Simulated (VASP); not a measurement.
# Te2Mo in VASP: notebook

Te2Mo is run at these levels: PBE+D3(BJ); tasks: single point.

Program: VASP 6.6.1. These are calculated values, not measurements. Logs are shortened: lines on timing, memory, paths and dates and some standing lists are left out, and cuts for length are marked.

## 1. The cell of the first run

The cell holds a slab with vacuum, 3 atoms: a = 3.513 Å, b = 3.513 Å, c = 32.000 Å, α = 90.00°, β = 90.00°, γ = 120.00°.

## 2. Single point, PBE+D3(BJ)

The input, INCAR:

```
  PREC = Accurate
  ENCUT = 400
  EDIFF = 1E-6
  ISMEAR = 0
  SIGMA = 0.1
  LREAL = False
  LASPH = True
  NELM = 120
  ALGO = Normal
  ISIF = 2
  LWAVE = False
  LCHARG = False
  LDIPOL = True
  IDIPOL = 3
  DIPOL = 0.5 0.5 0.500
  GGA = PE
  IVDW = 12
  NBANDS = 20
  GGA_COMPAT = False
  NELMDL = -8
```

The input, KPOINTS:

```
regular mesh
0
Gamma
  15 15 1
```

The input, POSCAR:

```
Te2Mo
1.0
    3.5130000000      0.0000000000      0.0000000000
   -1.7565000000      3.0423472435      0.0000000000
    0.0000000000      0.0000000000     32.0000000000
Mo Te
1 2
Direct
    0.0000000000      0.0000000000      0.5000000000
    0.3333333333      0.6666666667      0.5602031250
    0.6666666667      0.3333333333      0.4397968750
```

Potentials or basis: VASP PAW PBE potentials, release 64 (Mo_sv, Te).

Command:

```console
> cat potpaw_PBE.64/Mo_sv/POTCAR potpaw_PBE.64/Te/POTCAR > POTCAR
> mpirun -np 1 vasp_std > vasp.out
```

OUTCAR:

```text
PREC = Accurate
   ENCUT = 400
   EDIFF = 1E-6
   ISMEAR = 0
   LREAL = False
   LASPH = True
   NELM = 120
   ISIF = 2
   GGA = PE
   IVDW = 12
   NELMDL = -8
 IVDW          = 12

 ion  position               nearest neighbor table
   1  0.000  0.000  0.500-   2 2.80   3 2.80   3 2.80   2 2.80   3 2.80   2 2.80
   2  0.333  0.667  0.560-   1 2.80   1 2.80   1 2.80
   3  0.667  0.333  0.440-   1 2.80   1 2.80   1 2.80

  LATTYP: Found a hexagonal cell.
 ALAT       =     3.5130000000
 C/A-ratio  =     9.1090236265

  Lattice vectors:

 A1 = (   3.5130000000,   0.0000000000,   0.0000000000)
 A2 = (  -1.7565000000,   3.0423472435,   0.0000000000)
 A3 = (   0.0000000000,   0.0000000000,  32.0000000000)

Analysis of symmetry for initial positions (statically):
=====================================================================
 Subroutine PRICEL returns:
 Original cell was already a primitive cell.

 Routine SETGRP: Setting up the symmetry group for a
 hexagonal supercell.

 Subroutine GETGRP returns: Found 12 space group operations
 (whereof 12 operations were pure point group operations)
 out of a pool of 24 trial point group operations.

The static configuration has the point symmetry D_3d.

Analysis of symmetry for dynamics (positions and initial velocities):
=====================================================================
 Subroutine PRICEL returns:
 Original cell was already a primitive cell.

 Routine SETGRP: Setting up the symmetry group for a
 hexagonal supercell.

 Subroutine GETGRP returns: Found 12 space group operations
 (whereof 12 operations were pure point group operations)
 out of a pool of 24 trial point group operations.

The dynamic configuration has the point symmetry D_3d.

 Subroutine INISYM returns: Found 12 space group operations
 (whereof 12 operations are pure point group operations),
 and found     1 'primitive' translations

----------------------------------------------------------------------------------------

                                     Primitive cell

  volume of cell :     342.0085

  direct lattice vectors                    reciprocal lattice vectors
     3.513000000  0.000000000  0.000000000     0.284656988  0.164346789  0.000000000
    -1.756500000  3.042347244  0.000000000     0.000000000  0.328693578  0.000000000
     0.000000000  0.000000000 32.000000000     0.000000000  0.000000000  0.031250000

  length of vectors
     3.513000000  3.513000000 32.000000000     0.328693578  0.328693578  0.031250000

  position of ions in fractional coordinates (direct lattice)
     0.000000000  0.000000000  0.500000000
     0.333333333  0.666666667  0.560203125
     0.666666667  0.333333333  0.439796875

  ion indices of the primitive-cell ions
   primitive index   ion index
                 1           1
                 2           2
                 3           3

----------------------------------------------------------------------------------------

 KPOINTS: regular mesh

Automatic generation of k-mesh.
 Grid dimensions read from file:
 generate k-points for:   15   15    1

 Generating k-lattice:

  Cartesian coordinates                     Fractional coordinates (reciprocal lattice)
     0.018977133  0.010956453  0.000000000     0.066666667  0.000000000  0.000000000
     0.000000000  0.021912905  0.000000000     0.000000000  0.066666667  0.000000000
     0.000000000  0.000000000  0.031250000     0.000000000  0.000000000  1.000000000

  Length of vectors
     0.021912905  0.021912905  0.031250000

  Shift w.r.t. Gamma in fractional coordinates (k-lattice)
     0.000000000  0.000000000  0.000000000

 Subroutine IBZKPT returns following result:
 ===========================================

 Found     27 irreducible k-points:

 Following reciprocal coordinates:
            Coordinates               Weight
  0.000000  0.000000  0.000000      1.000000
  0.066667  0.000000  0.000000      6.000000
  0.133333  0.000000  0.000000      6.000000
  0.200000  0.000000  0.000000      6.000000
  0.266667  0.000000  0.000000      6.000000
  0.333333  0.000000  0.000000      6.000000
[... 16 lines left out ...]
  0.333333  0.200000  0.000000     12.000000
  0.400000  0.200000  0.000000      6.000000
 [... further k-points ...]
   k-points           NKPTS =     27   k-points in BZ     NKDIM =     27   number of bands    NBANDS=     20
   number of dos      NEDOS =    301   number of ions     NIONS =      3
   total plane-waves  NPLWV = 120960
   dimension x,y,z NGX =    24 NGY =   24 NGZ =  210
   dimension x,y,z NGXF=    48 NGYF=   48 NGZF=  420
   ions per type =               1   2
   NGX,Y,Z   is equivalent  to a cutoff of  11.36, 11.36, 10.91 a.u.
   NGXF,Y,Z  is equivalent  to a cutoff of  22.72, 22.72, 21.82 a.u.
 SYSTEM =  unknown system
   PREC   = accura    normal or accurate (medium, high low for compatibility)
   ISTART =      0    job   : 0-new  1-cont  2-samecut
   ICHARG =      2    charge: 1-file 2-atom 10-const
   ISPIN  =      1    spin polarized calculation?
   LNONCOLLINEAR =      F non collinear calculations
   LSORBIT =      F    spin-orbit coupling
   LASPH  =      T    aspherical Exc in radial PAW
   ENCUT  =  400.0 eV  29.40 Ry    5.42 a.u.   5.73  5.73 52.18*2*pi/ulx,y,z
   NELM   =    120;   NELMIN=  2; NELMDL= -8     # of ELM steps
   EDIFF  = 0.1E-05   stopping-criterion for ELM
   LREAL  =      F    real-space projection
   EDIFFG = 0.1E-04   stopping-criterion for IOM
   NSW    =      0    number of steps for IOM
   IBRION =     -1    ionic relax: 0-MD 1-quasi-New 2-CG
   NFREE  =      0    steps in history (QN), initial steepest desc. (CG)
   ISIF   =      2    stress and relaxation
   ISYM   =      2    0-nonsym 1-usesym 2-fastsym
   POTIM  = 0.5000    time-step for ionic-motion
   TEBEG  =    0.0;   TEEND  =   0.0 temperature during run
   PSTRESS=    0.0 pullay stress
   NELECT =      26.0000    total number of electrons
   NUPDOWN=      -1.0000    fix difference up-down
   EMIN   =  10.00;   EMAX   =-10.00  energy-range for DOS
   EFERMI =   0.00;   METHOD = LEGACY
   ISMEAR =     0;   SIGMA  =   0.10  broadening in eV -4-tet -1-fermi 0-gaus
   EFERMI_NEDOS =   21; number of points for ismear=-14 and -15
   IALGO  =     38    algorithm
   IMIX   =      4    mixing-type and parameters
     AMIX     =   0.40;   BMIX     =  1.00
     AMIX_MAG =   1.60;   BMIX_MAG =  1.00
  volume/ion in A,a.u.               =     114.00       769.33
  Fermi-wavevector in a.u.,A,eV,Ry     =   0.693511  1.310547  6.543833  0.480958
  Thomas-Fermi vector in A             =   1.775745
   LORBIT       =      0    0 simple, 1 ext, 2 COOP (PROOUT), +10 PAW based schemes
   GGA     = PE    functional components
   LHFCALC =     F    Hartree Fock is set to
   AEXX    =    0.0000 exact exchange contribution
   IVDW    =    12    specifies the selected vdW correction
   LEPSILON=     F    determine dielectric tensor
   LRPA    =     F    only Hartree local field effects (RPA)
 non-spin polarized calculation
 Gauss-broadening in eV      SIGMA  =   0.10
  energy-cutoff  :      400.00
  volume of cell :      342.01
 maximum number of plane-waves:      6238
 NGX is ok and might be reduce to    24
   NGX = 11   NGY = 11   NGZ =105

 dipolmoment           0.000000      0.000000      0.000000 electrons x Angstroem

 number of electron      26.0000009 magnetization

 dipolmoment           0.000000      0.000000     -0.000000 electrons x Angstroem

 Free energy of the ion-electron system (eV)
  ---------------------------------------------------
  ext. energy  EPLUGINS =         0.00000000
  ---------------------------------------------------
  free energy    TOTEN  =       -17.46069047 eV

  energy without entropy =      -17.45626795  energy(sigma->0) =      -17.45847921

 E-fermi :  -1.4019     XC(G=0):  -2.7157

 val. band max:       -1.4803045000   @ k =   0.2667   0.2667   0.0000
 cond. band min:      -1.3628548332   @ k =   0.2000   0.2000   0.0000
 fundamental gap:      0.1174496668
 Fermi energy:        -1.4019246959

 k-point     1 :       0.0000    0.0000    0.0000
  band No.  band energies     occupation
      1     -62.7553      2.00000
      2     -36.8575      2.00000
      3     -36.7827      2.00000
      4     -36.7827      2.00000
      5     -14.4634      2.00000
      6     -13.8078      2.00000
[... 12 lines left out ...]
     19       2.3311      0.00000
     20       2.8492      0.00000

 k-point     2 :       0.0667    0.0000    0.0000
  band No.  band energies     occupation
      1     -62.7549      2.00000
      2     -36.8565      2.00000
      3     -36.7882      2.00000
      4     -36.7841      2.00000
      5     -14.3999      2.00000
      6     -13.7624      2.00000
[... 12 lines left out ...]
     19       2.4161      0.00000
     20       2.9232      0.00000

 k-point     3 :       0.1333    0.0000    0.0000
  band No.  band energies     occupation
      1     -62.7537      2.00000
      2     -36.8535      2.00000
      3     -36.8032      2.00000
      4     -36.7877      2.00000
      5     -14.2125      2.00000
      6     -13.6290      2.00000
[... 12 lines left out ...]
     19       2.6495      0.00000
     20       3.1404      0.00000

 k-point     4 :       0.2000    0.0000    0.0000
  band No.  band energies     occupation
      1     -62.7521      2.00000
      2     -36.8491      2.00000
      3     -36.8250      2.00000
      4     -36.7930      2.00000
      5     -13.9121      2.00000
      6     -13.4163      2.00000
[... 429 lines left out ...]
 k-point    23 :       0.3333    0.2000    0.0000
  band No.  band energies     occupation
      1     -62.7456      2.00000
      2     -36.8870      2.00000
      3     -36.8354      2.00000
      4     -36.8317      2.00000
      5     -12.3502      2.00000
      6     -12.2173      2.00000
[... 12 lines left out ...]
     19       3.7860      0.00000
     20       4.7850      0.00000

 k-point    24 :       0.4000    0.2000    0.0000
  band No.  band energies     occupation
      1     -62.7453      2.00000
      2     -36.8895      2.00000
      3     -36.8381      2.00000
      4     -36.8310      2.00000
      5     -12.2720      2.00000
      6     -12.0938      2.00000
[... 12 lines left out ...]
     19       3.5629      0.00000
     20       5.0573      0.00000

 [... further k-points ...]

------------------------ aborting loop because EDIFF is reached ----------------------------------------

 vacuum level on the upper side and lower side of the slab       (xc-potential included)        -0.007        -0.007

 Edisp (eV)   -1.16769

 E8    (eV) :    -0.5679

  FORCE on cell =-STRESS in cart. coord.  units (eV):
  Direction    XX          YY          ZZ          XY          YZ          ZX
  --------------------------------------------------------------------------------------
  -------------------------------------------------------------------------------------
  Total      -2.55850    -2.55850    -3.36158     0.00000     0.00000     0.00000
  in kB     -11.98560   -11.98560   -15.74771     0.00000     0.00000     0.00000
  external pressure =      -13.24 kB  Pullay stress =        0.00 kB

 VOLUME and BASIS-vectors are now :
 -----------------------------------------------------------------------------
  energy-cutoff  :      400.00
  volume of cell :      342.01
      direct lattice vectors                 reciprocal lattice vectors
     3.513000000  0.000000000  0.000000000     0.284656988  0.164346789  0.000000000
    -1.756500000  3.042347244  0.000000000     0.000000000  0.328693578  0.000000000
     0.000000000  0.000000000 32.000000000     0.000000000  0.000000000  0.031250000

 POSITION                                       TOTAL-FORCE (eV/Angst)
 -----------------------------------------------------------------------------------
      0.00000      0.00000     16.00000         0.000000      0.000000      0.000000
     -0.00000      2.02823     17.92650         0.000000     -0.000000     -0.843847
      1.75650      1.01412     14.07350        -0.000000      0.000000      0.843847
 -----------------------------------------------------------------------------------
    total drift:                                0.000000     -0.000000     -0.000000

  FREE ENERGIE OF THE ION-ELECTRON SYSTEM (eV)
  ---------------------------------------------------
  free  energy   TOTEN  =       -18.6283827064 eV

  energy  without entropy=      -18.6239601926  energy(sigma->0) =      -18.62617145

 vacuum level on the upper side and lower side of the slab         2.810         2.810
```

It took 2.9 min on 1 thread of Intel Xeon (Emerald Rapids), shared host; peak memory 0.4 GiB.

Results:

```yaml
Free_energy: -18.6284 eV
Largest_force: 0.844 eV/Å
Band_gap_on_the_k_mesh: zero (bands 13 and 14 overlap by 0.08 eV)
Dispersion_energy_per_atom: -0.389 eV
```

Forces in eV/Å, atoms in the order of the input:
```
Mo   0.000  0.000  0.000
Te   0.000  0.000 -0.844
Te   0.000  0.000  0.844
```

Levels at points of the mesh, in eV from the Fermi level:
| k point | band 11 | band 12 | band 13 | band 14 | band 15 | band 16 |
| --- | --- | --- | --- | --- | --- | --- |
| (0.00, 0.00, 0.00) | -1.34 | -0.63 | -0.63 | 1.48 | 1.48 | 3.37 |

Caveat: spin-orbit coupling is left out, which moves the levels of the heavy elements.

## 3. Single point, PBE+D3(BJ)

This run uses another cell than the first one.

The input, INCAR:

```
SYSTEM = Te2Mo
PREC = Accurate
ENCUT = 400
EDIFF = 1E-6
ISMEAR = 0
SIGMA = 0.1
LREAL = .FALSE.
LASPH = .TRUE.
NELM = 120
ALGO = Normal
ISIF = 2
LWAVE = .FALSE.
LCHARG = .FALSE.
LDIPOL = .TRUE.
IDIPOL = 3
DIPOL = 0.5 0.5 0.500
GGA = PE
IVDW = 12
NBANDS = 20
GGA_COMPAT = .FALSE.
NELMDL = -8
```

The input, KPOINTS:

```
regular mesh
0
G
  15 15 1
  0 0 0
```

The input, POSCAR:

```
Te2Mo
1.0
    3.2380000000      0.0000000000      0.0000000000
   -1.6190000000      2.8041902575      0.0000000000
    0.0000000000      0.0000000000     32.0000000000
Mo Te
1 2
Direct
    0.0000000000      0.0000000000      0.5000000000
    0.3333333333      0.6666666667      0.5632500000
    0.6666666667      0.3333333333      0.4367500000
```

Potentials or basis: VASP PAW PBE potentials, release 64 (Mo_sv, Te).

Command:

```console
> cat potpaw_PBE.64/Mo_sv/POTCAR potpaw_PBE.64/Te/POTCAR > POTCAR
> mpirun -np 1 vasp_std > vasp.out
```

Run time: 3.8 min. Hardware: 1 thread of Intel Xeon (Emerald Rapids), shared host; peak memory 0.39 GiB.

It converged, with:

```yaml
Free_energy: -18.4250 eV
Largest_force: 0.543 eV/Å
Band_gap_on_the_k_mesh: zero (bands 13 and 14 overlap by 0.31 eV)
Dispersion_energy_per_atom: -0.448 eV
```

Forces on the atoms (eV/Å):
```
Mo   0.000  0.000  0.000
Te   0.000  0.000 -0.543
Te   0.000  0.000  0.543
```

Levels at points of the mesh, in eV from the Fermi level:
| k point | band 10 | band 11 | band 12 | band 13 | band 14 | band 15 | band 16 | band 17 |
| --- | --- | --- | --- | --- | --- | --- | --- | --- |
| (0.00, 0.00, 0.00) | -1.61 | -1.61 | -0.25 | -0.25 | 2.88 | 2.88 | 3.08 | 3.35 |

Caveat: spin-orbit coupling is left out, which moves the levels of the heavy elements.

The gap in the log of VASP goes by the Fermi energy; the results here count the filled bands.